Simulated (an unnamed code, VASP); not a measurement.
**TaN: VASP beside the unnamed code**

```xyz
6
Lattice="5.2644 0.0000 0.0000 -2.6322 4.5591 0.0000 0.0000 0.0000 2.9493" Properties=species:S:1:pos:R:3 pbc="T T T"
Ta    0.0000    3.0394    1.4747
Ta    2.6322    1.5197    1.4747
Ta    0.0000    0.0000    0.0000
N     2.0681    0.0000    0.0000
N     1.5981    2.7680    0.0000
N    -1.0341    1.7910    0.0000
```

Change from the starting cell: volume scaled by 1.04.

Alike in both runs: task single point; functional PBEsol; k mesh 6 × 6 × 9; occupations fermi-dirac, width 0.01 eV; no spin polarisation.

```csv
,VASP,unnamed code
version,VASP 6.6.1,unnamed code
potentials or method,"VASP PAW PBE potentials, release 64 (Ta_pv, N), cutoff 600 eV","all-electron LAPW, scalar-relativistic"
```

|  | VASP | unnamed code | unnamed code less VASP |
| --- | --- | --- | --- |
| pressure (GPa) | -14.7 | -15.2 | -0.47 |
| traceless stress, the component that is largest in VASP (GPa) | -1.56 | -1.35 | +0.218 |
| rms of the force components (eV/Å) | 0.056 | 0.061 | +0.0049 |

VASP's potentials were made for PBE, not for PBEsol. Atom by atom the forces differ by 0.005 eV/Å (rms over components). The unnamed code ran all-electron here, and VASP with PAW potentials.

Spin-orbit coupling is off throughout.

Time and hardware:

- unnamed code: 205 s of wall time on 2 threads of an Arm Neoverse V1, started by `dft run input.yaml --threads 2 --pin off --max-ram 8192MiB --backend cpu --events-out ev --progress --plain --runs-dir out`.

Each run was timed once on a host shared with other jobs, which can slow it. A time includes anything else that the run computed. The unnamed code was a development build.
